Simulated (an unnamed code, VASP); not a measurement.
**AlN in VASP and in the unnamed code**

```
CELL_PARAMETERS angstrom
3.11300 0.00000 0.00000
-1.55650 2.69594 0.00000
0.00000 0.00000 4.98100
ATOMIC_POSITIONS crystal
Al 0.33333 0.66667 0.00000
Al 0.66667 0.33333 0.50000
N 0.33333 0.66667 0.38000
N 0.66667 0.33333 0.88000
```

Alike in both runs: task relaxation of cell and atoms; functional PBEsol; k mesh 18 × 18 × 10; occupations gaussian, width 0.02 eV; no spin polarisation.

|  | VASP | unnamed code |
| --- | --- | --- |
| version | VASP 6.6.1 | unnamed code |
| potentials or method | VASP PAW PBE potentials, release 64 (Al, N) | scalar-relativistic, plane waves, PAW |
| plane-wave cutoff (eV) | 600 | 420 |
| valence electrons in the cell | 16 | 16 |

|  | VASP | unnamed code | unnamed code less VASP |
| --- | --- | --- | --- |
| gap on the k mesh at the Fermi level, each at its own relaxed structure (eV) | 4.12 | 4.09 | -0.026 |
| relaxed volume (Å³/atom) | 10.45 | 10.46 | +0.013 |
| relaxed length of the cell vector where the two differ most in proportion (Å) | 4.981 | 4.983 | +0.0025 |

VASP's potentials were made for PBE, not for PBEsol.

Cost of the runs:

|  | VASP | unnamed code |
| --- | --- | --- |
| wall time | not given | 20 s |
| run on | 1 core | 2 threads |
| processor | Intel Xeon Platinum 8559C (Emerald Rapids) | AMD EPYC 9R14 (Zen 4) |
| launch command | `mpirun -np 1 vasp_std > vasp.out` | `dft run input.yaml --threads 2 --pin off --max-ram 6144MiB --backend cpu --events-out ev --progress --plain --runs-dir out` |

Each run was timed once on a host shared with other jobs, which can slow it. The unnamed code's time covers its whole relaxation, of 5 steps. The unnamed code was a development build. These times show the scale of the cost.
